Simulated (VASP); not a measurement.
# TiSi16 (a cell with a defect) in VASP: a series of runs

The runs below take TiSi16 (a cell with a defect) through single point, with PBE+D3(BJ).

All numbers are computed with VASP 6.6.1; they aren't measurements. Logs are shortened: lines on timing, memory, paths and dates and some standing lists are left out, and cuts for length are marked.

## (1) The cell of the first run

The cell holds a defect, 17 atoms: a = 7.679 Å, b = 7.679 Å, c = 7.679 Å, α = 60.00°, β = 60.00°, γ = 60.00°.

## (2) Single point, PBE+D3(BJ)

Input file INCAR:

```
  PREC = Accurate
  ENCUT = 520
  EDIFF = 1E-6
  ISMEAR = -1
  SIGMA = 0.05
  LREAL = Auto
  LASPH = T
  NELM = 100
  ALGO = Normal
  ISIF = 2
  LWAVE = F
  LCHARG = T
  GGA = PE
  IVDW = 12
  LELF = T
  LVHAR = T
  NBANDS = 52
```

Input file KPOINTS:

```
regular mesh
0
Gamma
  2 2 2
```

Input file POSCAR:

```
TiSi16
1.0
    0.0000000000      5.4300000000      5.4300000000
    5.4300000000      0.0000000000      5.4300000000
    5.4300000000      5.4300000000      0.0000000000
Si Ti
16 1
Direct
   -0.0274217311     -0.0081952118      0.0107550645
    0.1411325967      0.1286464088      0.0719613260
    0.0377255985      0.0119797422      0.4536003683
    0.1409392265      0.1261878453      0.6225782689
   -0.0004604052      0.4768508287      0.0285635359
    0.0963904236      0.6141068140      0.1677716390
    0.0046593002      0.4907918969      0.5247697974
    0.1356445672      0.6239134438      0.6198618785
    0.4858379374     -0.0055064457     -0.0181952118
    0.5871178637      0.1073388582      0.1313904236
    0.5155893186      0.0140423573      0.4798618785
    0.6520994475      0.1460220994      0.5805156538
    0.4876887661      0.4939134438      0.0354788214
    0.6220257827      0.6196132597      0.1482320442
    0.5100828729      0.5098802947      0.5147421731
    0.6306813996      0.6251197053      0.6565009208
    0.8627440147      0.8873848987      0.8590791897
```

Potentials or basis: VASP PAW PBE potentials, release 64 (Si, Ti_sv).

Launch:

```
$ cat potpaw_PBE.64/Si/POTCAR potpaw_PBE.64/Ti_sv/POTCAR > POTCAR
$ mpirun -np 1 vasp_std > vasp.out
```

OUTCAR:

```text
PREC = Accurate
   ENCUT = 520
   EDIFF = 1E-6
   ISMEAR = -1
   LREAL = Auto
   LASPH = T
   NELM = 100
   ISIF = 2
   GGA = PE
   IVDW = 12
 IVDW          = 12

 ion  position               nearest neighbor table
   1  0.973  0.992  0.011-  17 2.30   2 2.34   6 2.38  10 2.42   4 2.45
   2  0.141  0.129  0.072-   9 2.17   5 2.24   1 2.34   3 2.40
   3  0.038  0.012  0.454-   2 2.40  12 2.42   4 2.44   8 2.45  17 2.56
   4  0.141  0.126  0.623-   7 2.29  11 2.35   3 2.44   1 2.45  17 2.82
   5  1.000  0.477  0.029-   2 2.24   6 2.35  14 2.37   8 2.56  17 2.59
   6  0.096  0.614  0.168-   7 2.25   5 2.35   1 2.38  13 2.45  17 2.96
   7  0.005  0.491  0.525-   6 2.25   8 2.26   4 2.29  16 2.35
   8  0.136  0.624  0.620-   7 2.26  15 2.36   3 2.45   5 2.56  17 2.74
   9  0.486  0.994  0.982-   2 2.17  10 2.29  17 2.37  14 2.38  12 2.54
  10  0.587  0.107  0.131-  11 2.23   9 2.29   1 2.42  13 2.46  17 2.69
  11  0.516  0.014  0.480-  10 2.23  12 2.32   4 2.35  16 2.46
  12  0.652  0.146  0.581-  15 2.31  11 2.32   3 2.42   9 2.54  17 2.67
  13  0.488  0.494  0.035-  14 2.34  16 2.38   6 2.45  10 2.46
  14  0.622  0.620  0.148-  15 2.30  13 2.34   5 2.37   9 2.38  17 2.78
  15  0.510  0.510  0.515-  14 2.30  12 2.31   8 2.36  16 2.37
  16  0.631  0.625  0.657-   7 2.35  15 2.37  13 2.38  11 2.46
  17  0.863  0.887  0.859-   1 2.30   9 2.37   3 2.56   5 2.59  12 2.67  10 2.69   8 2.74  14 2.78
                             4 2.82   6 2.96

  LATTYP: Found a face centered cubic cell.
 ALAT       =    10.8600000000

  Lattice vectors:

 A1 = (   0.0000000000,   5.4300000000,   5.4300000000)
 A2 = (   5.4300000000,   0.0000000000,   5.4300000000)
 A3 = (   5.4300000000,   5.4300000000,   0.0000000000)

Analysis of symmetry for initial positions (statically):
=====================================================================
 Subroutine PRICEL returns:
 Original cell was already a primitive cell.

 Routine SETGRP: Setting up the symmetry group for a
 face centered cubic supercell.

 Subroutine GETGRP returns: Found  1 space group operations
 (whereof  1 operations were pure point group operations)
 out of a pool of 48 trial point group operations.

The static configuration has the point symmetry C_1 .

Analysis of symmetry for dynamics (positions and initial velocities):
=====================================================================
 Subroutine PRICEL returns:
 Original cell was already a primitive cell.

 Routine SETGRP: Setting up the symmetry group for a
 face centered cubic supercell.

 Subroutine GETGRP returns: Found  1 space group operations
 (whereof  1 operations were pure point group operations)
 out of a pool of 48 trial point group operations.

The dynamic configuration has the point symmetry C_1 .

 Subroutine INISYM returns: Found  1 space group operations
 (whereof  1 operations are pure point group operations),
 and found     1 'primitive' translations

----------------------------------------------------------------------------------------

                                     Primitive cell

  volume of cell :     320.2060

  direct lattice vectors                    reciprocal lattice vectors
     0.000000000  5.430000000  5.430000000    -0.092081031  0.092081031  0.092081031
     5.430000000  0.000000000  5.430000000     0.092081031 -0.092081031  0.092081031
     5.430000000  5.430000000  0.000000000     0.092081031  0.092081031 -0.092081031

  length of vectors
     7.679179644  7.679179644  7.679179644     0.159489025  0.159489025  0.159489025

  position of ions in fractional coordinates (direct lattice)
     0.972578269  0.991804788  0.010755065
     0.141132597  0.128646409  0.071961326
     0.037725599  0.011979742  0.453600368
     0.140939227  0.126187845  0.622578269
     0.999539595  0.476850829  0.028563536
     0.096390424  0.614106814  0.167771639
[... 9 lines left out ...]
     0.630681400  0.625119705  0.656500921
     0.862744015  0.887384899  0.859079190

  ion indices of the primitive-cell ions
   primitive index   ion index
                 1           1
                 2           2
                 3           3
                 4           4
                 5           5
                 6           6
[... 9 lines left out ...]
                16          16
                17          17

----------------------------------------------------------------------------------------

 KPOINTS: regular mesh

Automatic generation of k-mesh.
 Grid dimensions read from file:
 generate k-points for:    2    2    2

 Generating k-lattice:

  Cartesian coordinates                     Fractional coordinates (reciprocal lattice)
    -0.046040516  0.046040516  0.046040516     0.500000000  0.000000000  0.000000000
     0.046040516 -0.046040516  0.046040516     0.000000000  0.500000000  0.000000000
     0.046040516  0.046040516 -0.046040516     0.000000000  0.000000000  0.500000000

  Length of vectors
     0.079744512  0.079744512  0.079744512

  Shift w.r.t. Gamma in fractional coordinates (k-lattice)
     0.000000000  0.000000000  0.000000000

 Subroutine IBZKPT returns following result:
 ===========================================

 Found      8 irreducible k-points:

 Following reciprocal coordinates:
            Coordinates               Weight
  0.000000  0.000000  0.000000      1.000000
  0.500000  0.000000  0.000000      1.000000
  0.000000  0.500000  0.000000      1.000000
  0.000000  0.000000  0.500000      1.000000
  0.500000  0.500000  0.500000      1.000000
  0.500000  0.500000  0.000000      1.000000
  0.000000  0.500000  0.500000      1.000000
  0.500000  0.000000  0.500000      1.000000
   k-points           NKPTS =      8   k-points in BZ     NKDIM =      8   number of bands    NBANDS=     52
   number of dos      NEDOS =    301   number of ions     NIONS =     17
   total plane-waves  NPLWV = 216000
   dimension x,y,z NGX =    60 NGY =   60 NGZ =   60
   dimension x,y,z NGXF=   120 NGYF=  120 NGZF=  120
   ions per type =              16   1
   NGX,Y,Z   is equivalent  to a cutoff of  12.99, 12.99, 12.99 a.u.
   NGXF,Y,Z  is equivalent  to a cutoff of  25.98, 25.98, 25.98 a.u.
 SYSTEM =  unknown system
   PREC   = accura    normal or accurate (medium, high low for compatibility)
   ISTART =      0    job   : 0-new  1-cont  2-samecut
   ICHARG =      2    charge: 1-file 2-atom 10-const
   ISPIN  =      1    spin polarized calculation?
   LNONCOLLINEAR =      F non collinear calculations
   LSORBIT =      F    spin-orbit coupling
   LASPH  =      T    aspherical Exc in radial PAW
   ENCUT  =  520.0 eV  38.22 Ry    6.18 a.u.  14.28 14.28 14.28*2*pi/ulx,y,z
   NELM   =    100;   NELMIN=  2; NELMDL= -5     # of ELM steps
   EDIFF  = 0.1E-05   stopping-criterion for ELM
   LREAL  =      T    real-space projection
   EDIFFG = 0.1E-04   stopping-criterion for IOM
   NSW    =      0    number of steps for IOM
   IBRION =     -1    ionic relax: 0-MD 1-quasi-New 2-CG
   NFREE  =      0    steps in history (QN), initial steepest desc. (CG)
   ISIF   =      2    stress and relaxation
   ISYM   =      2    0-nonsym 1-usesym 2-fastsym
   POTIM  = 0.5000    time-step for ionic-motion
   TEBEG  =    0.0;   TEEND  =   0.0 temperature during run
   PSTRESS=    0.0 pullay stress
   NELECT =      76.0000    total number of electrons
   NUPDOWN=      -1.0000    fix difference up-down
   EMIN   =  10.00;   EMAX   =-10.00  energy-range for DOS
   EFERMI =   0.00;   METHOD = LEGACY
   ISMEAR =    -1;   SIGMA  =   0.05  broadening in eV -4-tet -1-fermi 0-gaus
   EFERMI_NEDOS =   21; number of points for ismear=-14 and -15
   IALGO  =     38    algorithm
   IMIX   =      4    mixing-type and parameters
     AMIX     =   0.40;   BMIX     =  1.00
     AMIX_MAG =   1.60;   BMIX_MAG =  1.00
  volume/ion in A,a.u.               =      18.84       127.11
  Fermi-wavevector in a.u.,A,eV,Ry     =   1.013607  1.915439 13.978610  1.027399
  Thomas-Fermi vector in A             =   2.146786
   LORBIT       =      0    0 simple, 1 ext, 2 COOP (PROOUT), +10 PAW based schemes
   GGA     = PE    functional components
   LHFCALC =     F    Hartree Fock is set to
   AEXX    =    0.0000 exact exchange contribution
   IVDW    =    12    specifies the selected vdW correction
   LEPSILON=     F    determine dielectric tensor
   LRPA    =     F    only Hartree local field effects (RPA)
 non-spin polarized calculation
  energy-cutoff  :      520.00
  volume of cell :      320.21
 maximum number of plane-waves:      8646
 NGX is ok and might be reduce to    60

 number of electron      76.0000000 magnetization

 Free energy of the ion-electron system (eV)
  ---------------------------------------------------
  ext. energy  EPLUGINS =         0.00000000
  ---------------------------------------------------
  free energy    TOTEN  =       -91.17235222 eV

  energy without entropy =      -91.10997690  energy(sigma->0) =      -91.14116456

 E-fermi :   6.9002     XC(G=0):  -9.7680

 val. band max:        6.8653030688   @ k =   0.5000   0.5000   0.0000
 cond. band min:       6.9146252409   @ k =   0.0000   0.0000   0.0000
 fundamental gap:      0.0493221722
 Fermi energy:         6.9001783132

 k-point     1 :       0.0000    0.0000    0.0000
  band No.  band energies     occupation
      1     -49.8474      2.00000
      2     -26.2350      2.00000
      3     -26.2152      2.00000
      4     -26.1960      2.00000
      5      -5.7259      2.00000
      6      -3.5843      2.00000
[... 42 lines left out ...]
     49       8.4650      0.00000
     50       8.5929      0.00000

 k-point     2 :       0.5000    0.0000    0.0000
  band No.  band energies     occupation
      1     -49.8474      2.00000
      2     -26.2350      2.00000
      3     -26.2152      2.00000
      4     -26.1960      2.00000
      5      -4.9931      2.00000
      6      -4.8464      2.00000
[... 310 lines left out ...]
 k-point     8 :       0.5000    0.0000    0.5000
  band No.  band energies     occupation
      1     -49.8474      2.00000
      2     -26.2350      2.00000
      3     -26.2152      2.00000
      4     -26.1960      2.00000
      5      -4.6791      2.00000
      6      -4.6509      2.00000
[... 42 lines left out ...]
     49       9.7092      0.00000
     50      10.3380      0.00000
 [bands above 50 left out]

------------------------ aborting loop because EDIFF is reached ----------------------------------------

 Edisp (eV)   -5.83971

 E8    (eV) :    -2.4420

  FORCE on cell =-STRESS in cart. coord.  units (eV):
  Direction    XX          YY          ZZ          XY          YZ          ZX
  --------------------------------------------------------------------------------------
  -------------------------------------------------------------------------------------
  Total       3.70253     2.26770     0.16890     1.54440     1.78717     0.32884
  in kB      18.52594    11.34661     0.84508     7.72752     8.94226     1.64538
  external pressure =       10.24 kB  Pullay stress =        0.00 kB

 VOLUME and BASIS-vectors are now :
 -----------------------------------------------------------------------------
  energy-cutoff  :      520.00
  volume of cell :      320.21
      direct lattice vectors                 reciprocal lattice vectors
     0.000000000  5.430000000  5.430000000    -0.092081031  0.092081031  0.092081031
     5.430000000  0.000000000  5.430000000     0.092081031 -0.092081031  0.092081031
     5.430000000  5.430000000  0.000000000     0.092081031  0.092081031 -0.092081031

 POSITION                                       TOTAL-FORCE (eV/Angst)
 -----------------------------------------------------------------------------------
      5.44390      5.33950     10.66660         0.941675      0.908401      1.126576
      1.08930      1.15710      1.46490         0.731084     -0.479069     -1.889365
      2.52810      2.66790      0.26990         0.002621     -0.045103     -0.016718
      4.06580      4.14590      1.45050        -0.589127     -0.160726     -0.602405
      2.74440      5.58260      8.01680         0.527091     -1.026689      0.885815
      4.24560      1.43440      3.85800        -1.161557     -0.148440      1.130115
[... 9 lines left out ...]
      6.95920      6.98940      6.81900         0.339830     -0.492257      0.100558
      9.48330      9.34950      9.50320        -1.600959      0.420425     -0.380123
 -----------------------------------------------------------------------------------
    total drift:                                0.004909     -0.003752     -0.001829

  FREE ENERGIE OF THE ION-ELECTRON SYSTEM (eV)
  ---------------------------------------------------
  free  energy   TOTEN  =       -97.0120576536 eV

  energy  without entropy=      -96.9496823296  energy(sigma->0) =      -96.98086999
```

Wall time 3.3 min (1 thread of AMD EPYC 9R45 (Zen 5), shared host); peak memory 0.47 GiB.

What came out:

```yaml
Free_energy: -97.0121 eV
Pressure: 1.0 GPa
Largest_force: 2.082 eV/Å
Band_gap_on_the_k_mesh: zero (bands 38 and 39 overlap by 0.42 eV)
Dispersion_energy_per_atom: -0.344 eV
```

Forces on the atoms (eV/Å):
```
Si   0.942  0.908  1.127
Si   0.731 -0.479 -1.889
Si   0.003 -0.045 -0.017
Si  -0.589 -0.161 -0.602
Si   0.527 -1.027  0.886
Si  -1.162 -0.148  1.130
Si   0.484 -0.456 -0.908
Si   0.976  0.606  0.623
Si  -1.049  0.185  0.556
Si   0.617 -0.515  1.447
Si   0.046  1.334 -1.397
Si   0.091  0.425 -0.040
Si  -0.406 -0.582 -0.566
Si  -0.335 -0.060 -0.066
Si   0.385  0.087 -0.004
Si   0.340 -0.492  0.101
Ti  -1.601  0.420 -0.380
```

Caveat: the k points lie up to 0.50 Å⁻¹ apart.

(Part 1 of 3 ends here.)

The gap in the log of VASP goes by the Fermi energy; the results here count the filled bands.